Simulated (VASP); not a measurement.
# In2Ge2O3 (P-62m) in VASP: single point with PBE

Aim: the single point of In2Ge2O3 with PBE.

All numbers are computed with VASP 6.6.1; they aren't measurements. Logs are shortened: lines on timing, memory, paths and dates and some standing lists are left out, and cuts for length are marked.

## (1) The cell of the first run

Symmetry: P-62m, No. 189, hexagonal system. Conventional cell: a = 5.840 Å, b = 5.840 Å, c = 5.759 Å, α = 90.00°, β = 90.00°, γ = 120.00°. Within 3.8 Å of In (site symmetry -6) lie 2 Ge at 2.88 Å and 3 In at 3.37 Å and 6 O at 3.42 Å. Within 2.4 Å of Ge (site symmetry -6) lie 3 O at 1.85 Å. Within 2.4 Å of O (site symmetry m2m) lie 2 Ge at 1.85 Å.

The cell was generated, and may not be a known phase.

## (2) Single point, PBE

Input file INCAR:

```
PREC = Accurate
ENCUT = 600
EDIFF = 1E-6
ISMEAR = 0
SIGMA = 0.15
LREAL = False
LASPH = True
NELM = 120
ALGO = Normal
ISIF = 2
LWAVE = False
LCHARG = True
GGA = PE
LELF = True
LVHAR = True
NBANDS = 45
GGA_COMPAT = False
```

Input file KPOINTS:

```
regular mesh
0
Gamma
  2 2 3
```

Input file POSCAR:

```
In2Ge2O3
1.0
    5.8397112368      0.0000000026      0.0000000000
   -2.9198556207      5.0573382805      0.0000000000
    0.0000000000      0.0000000000      5.7588893889
In Ge O
2 2 3
Direct
    0.3333333333      0.6666666667      0.5000000000
    0.6666666667      0.3333333333      0.5000000000
    0.3333333333      0.6666666667      0.0000000000
    0.6666666667      0.3333333333      0.0000000000
    0.3714274413      0.0000000000      0.0000000000
    0.0000000000      0.3714274413      0.0000000000
    0.6285725587      0.6285725587      0.0000000000
```

Potentials or basis: VASP PAW PBE potentials, release 64 (In_d, Ge_d, O).

On the command line:

```console
cat potpaw_PBE.64/In_d/POTCAR potpaw_PBE.64/Ge_d/POTCAR potpaw_PBE.64/O/POTCAR > POTCAR
mpirun -np 1 vasp_std > vasp.out
```

OUTCAR:

```text
PREC = Accurate
   ENCUT = 600
   EDIFF = 1E-6
   ISMEAR = 0
   LREAL = False
   LASPH = True
   NELM = 120
   ISIF = 2
   GGA = PE

 ion  position               nearest neighbor table
   1  0.333  0.667  0.500-   3 2.88   3 2.88   2 3.37   2 3.37   2 3.37
   2  0.667  0.333  0.500-   4 2.88   4 2.88   1 3.37   1 3.37   1 3.37
   3  0.333  0.667  0.000-   5 1.85   6 1.85   7 1.85   1 2.88   1 2.88
   4  0.667  0.333  0.000-   6 1.85   5 1.85   7 1.85   2 2.88   2 2.88
   5  0.371  0.000  0.000-   3 1.85   4 1.85
   6  0.000  0.371  0.000-   4 1.85   3 1.85
   7  0.629  0.629  0.000-   4 1.85   3 1.85

  LATTYP: Found a hexagonal cell.
 ALAT       =     5.8397112368
 C/A-ratio  =     0.9861599582

  Lattice vectors:

 A1 = (   5.8397112368,   0.0000000026,   0.0000000000)
 A2 = (  -2.9198556207,   5.0573382805,   0.0000000000)
 A3 = (   0.0000000000,   0.0000000000,   5.7588893889)

Analysis of symmetry for initial positions (statically):
=====================================================================
 Subroutine PRICEL returns:
 Original cell was already a primitive cell.

 Routine SETGRP: Setting up the symmetry group for a
 hexagonal supercell.

 Subroutine GETGRP returns: Found 12 space group operations
 (whereof 12 operations were pure point group operations)
 out of a pool of 24 trial point group operations.

The static configuration has the point symmetry D_3h.

Analysis of symmetry for dynamics (positions and initial velocities):
=====================================================================
 Subroutine PRICEL returns:
 Original cell was already a primitive cell.

 Routine SETGRP: Setting up the symmetry group for a
 hexagonal supercell.

 Subroutine GETGRP returns: Found 12 space group operations
 (whereof 12 operations were pure point group operations)
 out of a pool of 24 trial point group operations.

The dynamic configuration has the point symmetry D_3h.

 Subroutine INISYM returns: Found 12 space group operations
 (whereof 12 operations are pure point group operations),
 and found     1 'primitive' translations

----------------------------------------------------------------------------------------

                                     Primitive cell

  volume of cell :     170.0796

  direct lattice vectors                    reciprocal lattice vectors
     5.839711237  0.000000003  0.000000000     0.171241344  0.098866236  0.000000000
    -2.919855621  5.057338280  0.000000000    -0.000000000  0.197732472  0.000000000
     0.000000000  0.000000000  5.758889389     0.000000000  0.000000000  0.173644592

  length of vectors
     5.839711237  5.839711237  5.758889389     0.197732472  0.197732472  0.173644592

  position of ions in fractional coordinates (direct lattice)
     0.333333333  0.666666667  0.500000000
     0.666666667  0.333333333  0.500000000
     0.333333333  0.666666667  0.000000000
     0.666666667  0.333333333  0.000000000
     0.371427441  0.000000000  0.000000000
     0.000000000  0.371427441  0.000000000
     0.628572559  0.628572559  0.000000000

  ion indices of the primitive-cell ions
   primitive index   ion index
                 1           1
                 2           2
                 3           3
                 4           4
                 5           5
                 6           6
                 7           7

----------------------------------------------------------------------------------------

 KPOINTS: regular mesh

Automatic generation of k-mesh.
 Grid dimensions read from file:
 generate k-points for:    2    2    3

 Generating k-lattice:

  Cartesian coordinates                     Fractional coordinates (reciprocal lattice)
     0.085620672  0.049433118  0.000000000     0.500000000  0.000000000  0.000000000
    -0.000000000  0.098866236  0.000000000     0.000000000  0.500000000  0.000000000
     0.000000000  0.000000000  0.057881531     0.000000000  0.000000000  0.333333333

  Length of vectors
     0.098866236  0.098866236  0.057881531

  Shift w.r.t. Gamma in fractional coordinates (k-lattice)
     0.000000000  0.000000000  0.000000000

 Subroutine IBZKPT returns following result:
 ===========================================

 Found      4 irreducible k-points:

 Following reciprocal coordinates:
            Coordinates               Weight
  0.000000  0.000000  0.000000      1.000000
  0.500000  0.000000  0.000000      3.000000
  0.000000  0.000000  0.333333      2.000000
  0.500000  0.000000  0.333333      6.000000
   k-points           NKPTS =      4   k-points in BZ     NKDIM =      4   number of bands    NBANDS=     45
   number of dos      NEDOS =    301   number of ions     NIONS =      7
   total plane-waves  NPLWV = 110592
   dimension x,y,z NGX =    48 NGY =   48 NGZ =   48
   dimension x,y,z NGXF=    96 NGYF=   96 NGZF=   96
   ions per type =               2   2   3
   NGX,Y,Z   is equivalent  to a cutoff of  13.66, 13.66, 13.86 a.u.
   NGXF,Y,Z  is equivalent  to a cutoff of  27.33, 27.33, 27.71 a.u.
 SYSTEM =  unknown system
   PREC   = accura    normal or accurate (medium, high low for compatibility)
   ISTART =      0    job   : 0-new  1-cont  2-samecut
   ICHARG =      2    charge: 1-file 2-atom 10-const
   ISPIN  =      1    spin polarized calculation?
   LNONCOLLINEAR =      F non collinear calculations
   LSORBIT =      F    spin-orbit coupling
   LASPH  =      T    aspherical Exc in radial PAW
   ENCUT  =  600.0 eV  44.10 Ry    6.64 a.u.  11.66 11.66 11.50*2*pi/ulx,y,z
   NELM   =    120;   NELMIN=  2; NELMDL= -5     # of ELM steps
   EDIFF  = 0.1E-05   stopping-criterion for ELM
   LREAL  =      F    real-space projection
   EDIFFG = 0.1E-04   stopping-criterion for IOM
   NSW    =      0    number of steps for IOM
   IBRION =     -1    ionic relax: 0-MD 1-quasi-New 2-CG
   NFREE  =      0    steps in history (QN), initial steepest desc. (CG)
   ISIF   =      2    stress and relaxation
   ISYM   =      2    0-nonsym 1-usesym 2-fastsym
   POTIM  = 0.5000    time-step for ionic-motion
   TEBEG  =    0.0;   TEEND  =   0.0 temperature during run
   PSTRESS=    0.0 pullay stress
   NELECT =      72.0000    total number of electrons
   NUPDOWN=      -1.0000    fix difference up-down
   EMIN   =  10.00;   EMAX   =-10.00  energy-range for DOS
   EFERMI =   0.00;   METHOD = LEGACY
   ISMEAR =     0;   SIGMA  =   0.15  broadening in eV -4-tet -1-fermi 0-gaus
   EFERMI_NEDOS =   21; number of points for ismear=-14 and -15
   IALGO  =     38    algorithm
   IMIX   =      4    mixing-type and parameters
     AMIX     =   0.40;   BMIX     =  1.00
     AMIX_MAG =   1.60;   BMIX_MAG =  1.00
  volume/ion in A,a.u.               =      24.30       163.96
  Fermi-wavevector in a.u.,A,eV,Ry     =   1.229235  2.322918 20.558661  1.511019
  Thomas-Fermi vector in A             =   2.364130
   LORBIT       =      0    0 simple, 1 ext, 2 COOP (PROOUT), +10 PAW based schemes
   GGA     = PE    functional components
   LHFCALC =     F    Hartree Fock is set to
   AEXX    =    0.0000 exact exchange contribution
   IVDW    =     0    specifies the selected vdW correction
   LEPSILON=     F    determine dielectric tensor
   LRPA    =     F    only Hartree local field effects (RPA)
 non-spin polarized calculation
 Gauss-broadening in eV      SIGMA  =   0.15
  energy-cutoff  :      600.00
  volume of cell :      170.08
 maximum number of plane-waves:      5693
 NGX is ok and might be reduce to    48

 number of electron      71.9999994 magnetization

 Free energy of the ion-electron system (eV)
  ---------------------------------------------------
  ext. energy  EPLUGINS =         0.00000000
  ---------------------------------------------------
  free energy    TOTEN  =       -32.27207625 eV

  energy without entropy =      -32.22570941  energy(sigma->0) =      -32.24889283

 E-fermi :   3.0180     XC(G=0):  -8.2564

 val. band max:        2.5952716709   @ k =   0.5000   0.0000   0.0000
 cond. band min:       3.0794009115   @ k =   0.5000   0.0000   0.3333
 fundamental gap:      0.4841292406
 Fermi energy:         3.0179606462

 k-point     1 :       0.0000    0.0000    0.0000
  band No.  band energies     occupation
      1     -22.5437      2.00000
      2     -22.5437      2.00000
      3     -22.5228      2.00000
      4     -22.4194      2.00000
      5     -22.4179      2.00000
      6     -22.4179      2.00000
[... 37 lines left out ...]
     44       9.1946      0.00000
     45       9.1948      0.00000

 k-point     2 :       0.5000    0.0000    0.0000
  band No.  band energies     occupation
      1     -22.5513      2.00000
      2     -22.5431      2.00000
      3     -22.5281      2.00000
      4     -22.4200      2.00000
      5     -22.4121      2.00000
      6     -22.4089      2.00000
[... 37 lines left out ...]
     44       8.9699      0.00000
     45       9.5985      0.00000

 k-point     3 :       0.0000    0.0000    0.3333
  band No.  band energies     occupation
      1     -22.5437      2.00000
      2     -22.5437      2.00000
      3     -22.5219      2.00000
      4     -22.4183      2.00000
      5     -22.4179      2.00000
      6     -22.4179      2.00000
[... 37 lines left out ...]
     44       8.4848      0.00000
     45       8.4848      0.00000

 k-point     4 :       0.5000    0.0000    0.3333
  band No.  band energies     occupation
      1     -22.5513      2.00000
      2     -22.5429      2.00000
      3     -22.5276      2.00000
      4     -22.4192      2.00000
      5     -22.4118      2.00000
      6     -22.4088      2.00000
[... 37 lines left out ...]
     44       8.3025      0.00000
     45       8.8127      0.00000

------------------------ aborting loop because EDIFF is reached ----------------------------------------

  FORCE on cell =-STRESS in cart. coord.  units (eV):
  Direction    XX          YY          ZZ          XY          YZ          ZX
  --------------------------------------------------------------------------------------
  -------------------------------------------------------------------------------------
  Total       -0.0678702     -0.0678702      0.1163851      0.0000000      0.0000000      0.0000000
  in kB       -0.6393480     -0.6393480      1.0963663      0.0000000      0.0000000      0.0000000
  external PRESSURE =      -0.0607766 kB  Pullay stress =       0.0000000 kB

 VOLUME and BASIS-vectors are now :
 -----------------------------------------------------------------------------
  energy-cutoff  :      600.00
  volume of cell :      170.08
      direct lattice vectors                 reciprocal lattice vectors
     5.839711237  0.000000003  0.000000000     0.171241344  0.098866236  0.000000000
    -2.919855621  5.057338280  0.000000000    -0.000000000  0.197732472  0.000000000
     0.000000000  0.000000000  5.758889389     0.000000000  0.000000000  0.173644592

 POSITION                                       TOTAL-FORCE (eV/Angst)
 -----------------------------------------------------------------------------------
     -0.00000      3.37156      2.87944        -0.000000     -0.000000      0.000000
      2.91986      1.68578      2.87944        -0.000000      0.000000      0.000000
     -0.00000      3.37156      0.00000        -0.000000      0.000000      0.000000
      2.91986      1.68578      0.00000        -0.000000     -0.000000      0.000000
      2.16903      0.00000      0.00000         0.002976      0.000000      0.000000
     -1.08451      1.87843      0.00000        -0.001488      0.002578     -0.000000
      1.83534      3.17890      0.00000        -0.001488     -0.002578      0.000000
 -----------------------------------------------------------------------------------
    total drift:                               -0.000008     -0.000014      0.000001

  FREE ENERGIE OF THE ION-ELECTRON SYSTEM (eV)
  ---------------------------------------------------
  free  energy   TOTEN  =       -32.2720762459 eV

  energy  without entropy=      -32.2257094116  energy(sigma->0) =      -32.24889283
```

Run time: 70 s. Hardware: 1 thread of Intel Xeon 8481C, shared host; peak memory 0.33 GiB.

What came out:

| Property | Result |
| --- | --- |
| Free energy | -32.2721 eV |
| Pressure | 0.0 GPa |
| Band gap on the k mesh | zero (bands 36 and 37 overlap by 0.38 eV) |

Forces on the atoms (eV/Å):
```
In   0.000  0.000  0.000
In   0.000  0.000  0.000
Ge   0.000  0.000  0.000
Ge   0.000  0.000  0.000
O    0.003  0.000  0.000
O   -0.001  0.003  0.000
O   -0.001 -0.003  0.000
```

Caveat: the k points lie up to 0.62 Å⁻¹ apart; spin-orbit coupling is left out, which moves the levels of the heavy elements.

The gap in the log of VASP goes by the Fermi energy; the results here count the filled bands.